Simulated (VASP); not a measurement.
# V (Im-3m) in VASP: single point with PBE+U

Aim: the single point of V with PBE+U.

Everything below comes from runs of VASP 6.6.1. Logs are shortened: lines on timing, memory, paths and dates and some standing lists are left out, and cuts for length are marked.

**1. The cell of the first run**

Symmetry: Im-3m, No. 229, cubic system. Conventional cell: a = 3.024 Å, b = 3.024 Å, c = 3.024 Å, α = 90.00°, β = 90.00°, γ = 90.00°. V (site symmetry m-3m) has 14 V at 2.62 to 3.02 Å within 3.5 Å.

**2. Single point, PBE+U**

File INCAR:

```
  PREC = Accurate
  ENCUT = 500
  EDIFF = 1E-6
  ISMEAR = -1
  SIGMA = 0.1
  LREAL = F
  LASPH = T
  NELM = 200
  ALGO = Normal
  ISIF = 2
  LWAVE = F
  LCHARG = F
  LMAXMIX = 4
  LDAU = T
  LDAUTYPE = 2
  LDAUL = 2
  LDAUU = 4.3
  LDAUJ = 0
  LDAUPRINT = 1
  GGA = PE
  NBANDS = 20
  GGA_COMPAT = F
```

File KPOINTS:

```
regular mesh
0
Gamma
  10 10 10
```

File POSCAR:

```
V
1.0
    3.0240000000      0.0000000000      0.0000000000
    0.0000000000      3.0240000000      0.0000000000
    0.0000000000      0.0000000000      3.0240000000
V
2
Direct
    0.0000000000      0.0000000000      0.0000000000
    0.5000000000      0.5000000000      0.5000000000
```

Potentials or basis: VASP PAW PBE potentials, release 64 (V_sv).

On the command line:

```bash
$ cat potpaw_PBE.64/V_sv/POTCAR > POTCAR
$ mpirun -np 1 vasp_std > vasp.out
```

OUTCAR:

```text
PREC = Accurate
   ENCUT = 500
   EDIFF = 1E-6
   ISMEAR = -1
   LREAL = F
   LASPH = T
   NELM = 200
   ISIF = 2
   GGA = PE

 ion  position               nearest neighbor table
   1  0.000  0.000  0.000-   2 2.62   2 2.62   2 2.62   2 2.62   2 2.62   2 2.62   2 2.62   2 2.62

   2  0.500  0.500  0.500-   1 2.62   1 2.62   1 2.62   1 2.62   1 2.62   1 2.62   1 2.62   1 2.62

  LATTYP: Found a simple cubic cell.
 ALAT       =     3.0240000000

  Lattice vectors:

 A1 = (   3.0240000000,   0.0000000000,   0.0000000000)
 A2 = (   0.0000000000,   3.0240000000,   0.0000000000)
 A3 = (   0.0000000000,   0.0000000000,   3.0240000000)

Analysis of symmetry for initial positions (statically):
=====================================================================
 Subroutine PRICEL returns following result:

  LATTYP: Found a body centered cubic cell.
 ALAT       =     3.0240000000

  Lattice vectors:

 A1 = (   1.5120000000,   1.5120000000,  -1.5120000000)
 A2 = (  -1.5120000000,   1.5120000000,   1.5120000000)
 A3 = (   1.5120000000,  -1.5120000000,   1.5120000000)

   2 primitive cells build up your supercell.

 Routine SETGRP: Setting up the symmetry group for a
 simple cubic supercell.

 Subroutine GETGRP returns: Found 48 space group operations
 (whereof 48 operations were pure point group operations)
 out of a pool of 48 trial point group operations.

The static configuration has the point symmetry O_h .

Analysis of symmetry for dynamics (positions and initial velocities):
=====================================================================
 Subroutine PRICEL returns following result:

  LATTYP: Found a body centered cubic cell.
 ALAT       =     3.0240000000

  Lattice vectors:

 A1 = (   1.5120000000,   1.5120000000,  -1.5120000000)
 A2 = (  -1.5120000000,   1.5120000000,   1.5120000000)
 A3 = (   1.5120000000,  -1.5120000000,   1.5120000000)

   2 primitive cells build up your supercell.

 Routine SETGRP: Setting up the symmetry group for a
 simple cubic supercell.

 Subroutine GETGRP returns: Found 48 space group operations
 (whereof 48 operations were pure point group operations)
 out of a pool of 48 trial point group operations.

The dynamic configuration has the point symmetry O_h .

 Subroutine INISYM returns: Found 48 space group operations
 (whereof 48 operations are pure point group operations),
 and found     2 'primitive' translations

----------------------------------------------------------------------------------------

                                     Primitive cell

  volume of cell :      13.8266

  direct lattice vectors                    reciprocal lattice vectors
     1.512000000  1.512000000 -1.512000000     0.330687831  0.330687831  0.000000000
    -1.512000000  1.512000000  1.512000000     0.000000000  0.330687831  0.330687831
     1.512000000 -1.512000000  1.512000000     0.330687831  0.000000000  0.330687831

[... 92 lines left out ...]
   NELECT =      26.0000    total number of electrons
   NUPDOWN=      -1.0000    fix difference up-down
   EMIN   =  10.00;   EMAX   =-10.00  energy-range for DOS
   EFERMI =   0.00;   METHOD = LEGACY
   ISMEAR =    -1;   SIGMA  =   0.10  broadening in eV -4-tet -1-fermi 0-gaus
   EFERMI_NEDOS =   21; number of points for ismear=-14 and -15
   IALGO  =     38    algorithm
   IMIX   =      4    mixing-type and parameters
     AMIX     =   0.40;   BMIX     =  1.00
     AMIX_MAG =   1.60;   BMIX_MAG =  1.00
  volume/ion in A,a.u.               =      13.83        93.31
  Fermi-wavevector in a.u.,A,eV,Ry     =   1.603802  3.030747 34.996657  2.572182
  Thomas-Fermi vector in A             =   2.700408
   LORBIT       =      0    0 simple, 1 ext, 2 COOP (PROOUT), +10 PAW based schemes
 LDA+U is selected, type is set to LDAUTYPE =  2
   angular momentum for each species LDAUL =     2
   U (eV)           for each species LDAUU =   4.3
   J (eV)           for each species LDAUJ =   0.0
   GGA     = PE    functional components
   LHFCALC =     F    Hartree Fock is set to
   AEXX    =    0.0000 exact exchange contribution
   IVDW    =     0    specifies the selected vdW correction
   LEPSILON=     F    determine dielectric tensor
   LRPA    =     F    only Hartree local field effects (RPA)
 non-spin polarized calculation
  energy-cutoff  :      500.00
  volume of cell :       27.65
 maximum number of plane-waves:       739
 NGX is ok and might be reduce to    24

atom =   1  type =  1  l = 2

 onsite density matrix

spin component  1

  0.3456  0.0000  0.0000  0.0000  0.0000
  0.0000  0.3456  0.0000  0.0000  0.0000
  0.0000  0.0000  0.2242 -0.0000 -0.0000
  0.0000  0.0000 -0.0000  0.3456  0.0000
  0.0000  0.0000 -0.0000  0.0000  0.2242

spin component  2

  0.3456  0.0000  0.0000  0.0000  0.0000
  0.0000  0.3456  0.0000  0.0000  0.0000
  0.0000  0.0000  0.2242 -0.0000 -0.0000
  0.0000  0.0000 -0.0000  0.3456  0.0000
  0.0000  0.0000 -0.0000  0.0000  0.2242

 occupancies and eigenvectors

  o =  0.2242  v =  0.0000 -0.0000  0.0096  0.0000  1.0000  0.0000  0.0000  0.0000  0.0000  0.0000      0.0000  0.0000  0.0000  0.0000  0.0000  0.0000  0.0000  0.0000  0.0000  0.0000
  o =  0.2242  v =  0.0000  0.0000  0.0000  0.0000  0.0000  0.0000 -0.0000  0.0096  0.0000  1.0000      0.0000  0.0000  0.0000  0.0000  0.0000  0.0000  0.0000  0.0000  0.0000  0.0000
  o =  0.2242  v =  0.0000  0.0000  0.0000  0.0000  0.0000  0.0000  0.0000 -1.0000  0.0000  0.0096      0.0000  0.0000  0.0000  0.0000  0.0000  0.0000  0.0000  0.0000  0.0000  0.0000
  o =  0.2242  v =  0.0000  0.0000 -1.0000  0.0000  0.0096  0.0000  0.0000  0.0000  0.0000  0.0000      0.0000  0.0000  0.0000  0.0000  0.0000  0.0000  0.0000  0.0000  0.0000  0.0000
  o =  0.3456  v =  1.0000  0.0000  0.0000  0.0000  0.0000  0.0000  0.0000  0.0000  0.0000  0.0000      0.0000  0.0000  0.0000  0.0000  0.0000  0.0000  0.0000  0.0000  0.0000  0.0000
  o =  0.3456  v =  0.0000  0.0000  0.0000  0.0000  0.0000  1.0000  0.0000  0.0000  0.0000  0.0000      0.0000  0.0000  0.0000  0.0000  0.0000  0.0000  0.0000  0.0000  0.0000  0.0000
  o =  0.3456  v =  0.0000  0.0000  0.0000  0.0000  0.0000  0.0000  0.9993  0.0000 -0.0373  0.0000      0.0000  0.0000  0.0000  0.0000  0.0000  0.0000  0.0000  0.0000  0.0000  0.0000
  o =  0.3456  v =  0.0000  0.9993  0.0000 -0.0373  0.0000  0.0000  0.0000  0.0000  0.0000  0.0000      0.0000  0.0000  0.0000  0.0000  0.0000  0.0000  0.0000  0.0000  0.0000  0.0000
  o =  0.3456  v =  0.0000  0.0373  0.0000  0.9993 -0.0000  0.0000  0.0000  0.0000  0.0000  0.0000      0.0000  0.0000  0.0000  0.0000  0.0000  0.0000  0.0000  0.0000  0.0000  0.0000
  o =  0.3456  v =  0.0000  0.0000  0.0000  0.0000  0.0000  0.0000  0.0373  0.0000  0.9993 -0.0000      0.0000  0.0000  0.0000  0.0000  0.0000  0.0000  0.0000  0.0000  0.0000  0.0000

atom =   2  type =  1  l = 2

 onsite density matrix

spin component  1

  0.3456  0.0000  0.0000  0.0000  0.0000
  0.0000  0.3456  0.0000  0.0000  0.0000
  0.0000  0.0000  0.2242  0.0000  0.0000
  0.0000  0.0000  0.0000  0.3456  0.0000
  0.0000  0.0000  0.0000  0.0000  0.2242

spin component  2

  0.3456  0.0000  0.0000  0.0000  0.0000
  0.0000  0.3456  0.0000  0.0000  0.0000
  0.0000  0.0000  0.2242  0.0000  0.0000
  0.0000  0.0000  0.0000  0.3456  0.0000
  0.0000  0.0000  0.0000  0.0000  0.2242

 occupancies and eigenvectors

  o =  0.2242  v =  0.0000  0.0000 -0.0136 -0.0000  0.9999  0.0000  0.0000  0.0000  0.0000  0.0000      0.0000  0.0000  0.0000  0.0000  0.0000  0.0000  0.0000  0.0000  0.0000  0.0000
  o =  0.2242  v =  0.0000  0.0000  0.0000  0.0000  0.0000  0.0000  0.0000 -0.0136 -0.0000  0.9999      0.0000  0.0000  0.0000  0.0000  0.0000  0.0000  0.0000  0.0000  0.0000  0.0000
  o =  0.2242  v =  0.0000  0.0000  0.0000  0.0000  0.0000  0.0000  0.0000  0.9999  0.0000  0.0136      0.0000  0.0000  0.0000  0.0000  0.0000  0.0000  0.0000  0.0000  0.0000  0.0000
  o =  0.2242  v =  0.0000  0.0000  0.9999  0.0000  0.0136  0.0000  0.0000  0.0000  0.0000  0.0000      0.0000  0.0000  0.0000  0.0000  0.0000  0.0000  0.0000  0.0000  0.0000  0.0000
  o =  0.3456  v =  1.0000  0.0000  0.0000  0.0000  0.0000  0.0000  0.0000  0.0000  0.0000  0.0000      0.0000  0.0000  0.0000  0.0000  0.0000  0.0000  0.0000  0.0000  0.0000  0.0000
  o =  0.3456  v =  0.0000  0.0000  0.0000  0.0000  0.0000  1.0000  0.0000  0.0000  0.0000  0.0000      0.0000  0.0000  0.0000  0.0000  0.0000  0.0000  0.0000  0.0000  0.0000  0.0000
  o =  0.3456  v =  0.0000  0.0000  0.0000  0.0000  0.0000  0.0000  0.9387 -0.0000 -0.3448  0.0000      0.0000  0.0000  0.0000  0.0000  0.0000  0.0000  0.0000  0.0000  0.0000  0.0000
  o =  0.3456  v =  0.0000  0.9387 -0.0000 -0.3448  0.0000  0.0000  0.0000  0.0000  0.0000  0.0000      0.0000  0.0000  0.0000  0.0000  0.0000  0.0000  0.0000  0.0000  0.0000  0.0000
  o =  0.3456  v =  0.0000 -0.3448  0.0000 -0.9387 -0.0000  0.0000  0.0000  0.0000  0.0000  0.0000      0.0000  0.0000  0.0000  0.0000  0.0000  0.0000  0.0000  0.0000  0.0000  0.0000
  o =  0.3456  v =  0.0000  0.0000  0.0000  0.0000  0.0000  0.0000 -0.3448  0.0000 -0.9387 -0.0000      0.0000  0.0000  0.0000  0.0000  0.0000  0.0000  0.0000  0.0000  0.0000  0.0000

 number of electron      25.9999992 magnetization

 Free energy of the ion-electron system (eV)
  ---------------------------------------------------
  ext. energy  EPLUGINS =         0.00000000
  ---------------------------------------------------
  free energy    TOTEN  =        -9.05334704 eV

  energy without entropy =       -8.93120743  energy(sigma->0) =       -8.99227723

 E-fermi :   9.7684     XC(G=0): -12.8057

 val. band max:        9.7674174700   @ k =   0.5000   0.3000   0.0000
 cond. band min:       9.7767641340   @ k =   0.3000   0.1000   0.1000
 fundamental gap:      0.0093466640
 Fermi energy:         9.7684140606

 k-point     1 :       0.0000    0.0000    0.0000
  band No.  band energies     occupation
      1     -54.7145      2.00000
      2     -54.4181      2.00000
      3     -28.5983      2.00000
      4     -28.5983      2.00000
      5     -28.5983      2.00000
      6     -28.0410      2.00000
[... 541 lines left out ...]
     19      12.9716      0.00000
     20      15.8518      0.00000

 [... further k-points ...]
[... 5 lines left out ...]
  --------------------------------------------------------------------------------------
  -------------------------------------------------------------------------------------
  Total        1.2778749      1.2778749      1.2778749      0.0000000     -0.0000000     -0.0000000
  in kB       74.0378113     74.0378113     74.0378113      0.0000000     -0.0000000     -0.0000000
  external PRESSURE =      74.0378113 kB  Pullay stress =       0.0000000 kB

 VOLUME and BASIS-vectors are now :
 -----------------------------------------------------------------------------
  energy-cutoff  :      500.00
  volume of cell :       27.65
      direct lattice vectors                 reciprocal lattice vectors
     3.024000000  0.000000000  0.000000000     0.330687831  0.000000000  0.000000000
     0.000000000  3.024000000  0.000000000     0.000000000  0.330687831  0.000000000
     0.000000000  0.000000000  3.024000000     0.000000000  0.000000000  0.330687831

 POSITION                                       TOTAL-FORCE (eV/Angst)
 -----------------------------------------------------------------------------------
      0.00000      0.00000      0.00000        -0.000000     -0.000000     -0.000000
      1.51200      1.51200      1.51200         0.000000      0.000000      0.000000
 -----------------------------------------------------------------------------------
    total drift:                                0.000000      0.000000     -0.000000

  FREE ENERGIE OF THE ION-ELECTRON SYSTEM (eV)
  ---------------------------------------------------
  free  energy   TOTEN  =        -9.0533470358 eV

  energy  without entropy=       -8.9312074313  energy(sigma->0) =       -8.99227723
```

It took 33 s on 1 thread of Intel Xeon 8259CL, shared host; peak memory 0.15 GiB.

Results:

| Property | Result |
| --- | --- |
| Free energy | -9.0533 eV |
| Pressure | 7.4 GPa |
| Band gap on the k mesh | zero (bands 13 and 14 overlap by 2.33 eV) |

Levels at points of the mesh, in eV from the Fermi level:
| k point | band 10 | band 11 | band 12 | band 13 | band 14 | band 15 | band 16 | band 17 |
| --- | --- | --- | --- | --- | --- | --- | --- | --- |
| (0.00, 0.00, 0.00) | -2.50 | -2.50 | 0.41 | 0.41 | 0.41 | 2.83 | 2.83 | 3.57 |
| (0.50, 0.00, 0.00) | -3.12 | -0.12 | -0.12 | 0.79 | 0.79 | 0.79 | 0.79 | 1.89 |
| (0.50, 0.50, 0.00) | -3.08 | -1.07 | -1.07 | 1.14 | 1.14 | 2.67 | 2.67 | 3.19 |
| (0.50, 0.50, 0.50) | -1.19 | -1.19 | -1.19 | -1.19 | -1.19 | 3.26 | 3.26 | 3.26 |

Eigenvalues of the final occupation matrices:
| site | spin | trace | eigenvalues |
| --- | --- | --- | --- |
| site 1 d | 1 | 1.49 | 0.22 0.22 0.35 0.35 0.35 |
| site 1 d | 2 | 1.49 | 0.22 0.22 0.35 0.35 0.35 |
| site 2 d | 1 | 1.49 | 0.22 0.22 0.35 0.35 0.35 |
| site 2 d | 2 | 1.49 | 0.22 0.22 0.35 0.35 0.35 |

Caveat: the cell stands under pressure; U without spin polarisation on a metal has little footing; the U is typed as a test and isn't derived for this compound.
